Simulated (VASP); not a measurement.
**FeAsO3: single point with r2SCAN**

Crystal: FeAsO3.

```
CELL_PARAMETERS angstrom
5.33769 0.00000 0.00000
-0.00005 3.15800 -4.36480
-2.66875 1.52258 4.36480
ATOMIC_POSITIONS crystal
As 0.08630 0.54186 0.73753
As 0.58680 0.04220 0.73790
Fe 0.30750 0.20470 0.17680
Fe 0.80550 0.70330 0.17900
O 0.01600 0.40800 0.20600
O 0.46400 0.39300 0.04100
O 0.52900 0.90300 0.06400
O 0.63300 0.40000 0.66300
O 0.98400 0.88800 0.65200
O 0.11600 0.88500 0.20400
```

```
Program                : VASP 6.6.1
Task                   : single point
Functional             : r2SCAN
Potentials or basis    : VASP PAW PBE potentials, release 64 (As, Fe, O)
Cutoff                 : 520 eV
k mesh                 : 4 × 4 × 5, shifted
Occupations            : gaussian, width 0.0398 eV
Spin                   : no spin polarisation
Dipole correction      : no
Further INCAR settings : ALGO = Normal; EDIFF = 1e-06; NBANDS = 42
```

| Item | Value |
| --- | --- |
| Pressure | -15.6 GPa |
| Largest force | 2.871 eV/Å |
| Band gap on the k mesh | zero (band 31 reaches 4.78 eV, above the bottom of band 32 at 4.59 eV) |

Forces on the atoms (eV/Å):
```
As  -0.224  2.419 -0.950
As  -0.204  2.724 -0.882
Fe   0.048 -1.182  0.418
Fe   0.340 -1.720  0.445
O   -0.473 -1.219  0.662
O    0.557 -0.614 -0.134
O   -0.744 -0.529 -0.719
O    0.027 -0.491  0.471
O   -0.933  0.447  1.267
O    1.606  0.165 -0.578
```

Stress tensor (GPa, compression positive):
```
-14.26   0.51   0.43
  0.51 -18.17   1.65
  0.43   1.65 -14.47
```

Levels at points of the mesh, in eV from the Fermi level:
| k point | band 27 | band 28 | band 29 | band 30 | band 31 | band 32 | band 33 | band 34 | band 35 | band 36 |
| --- | --- | --- | --- | --- | --- | --- | --- | --- | --- | --- |
| (0.12, 0.00, 0.10) | -0.82 | -0.68 | -0.42 | -0.37 | -0.21 | 0.01 | 1.32 | 1.57 | 2.75 | 2.87 |

Wall time 12 min on 1 thread of Intel(R) Xeon(R) Platinum 8488C (Sapphire Rapids) (shared host), peak memory 0.35 GiB.

Caveat: the PAW data sets were made with another functional, which shifts forces and pressure a little; the run has no spin polarisation; semilocal functionals often make such compounds metallic where correlation or magnetic order opens a gap, which also shifts bond lengths. Spin polarisation is off, so any magnetic state and its effect on volume and gap are missing.
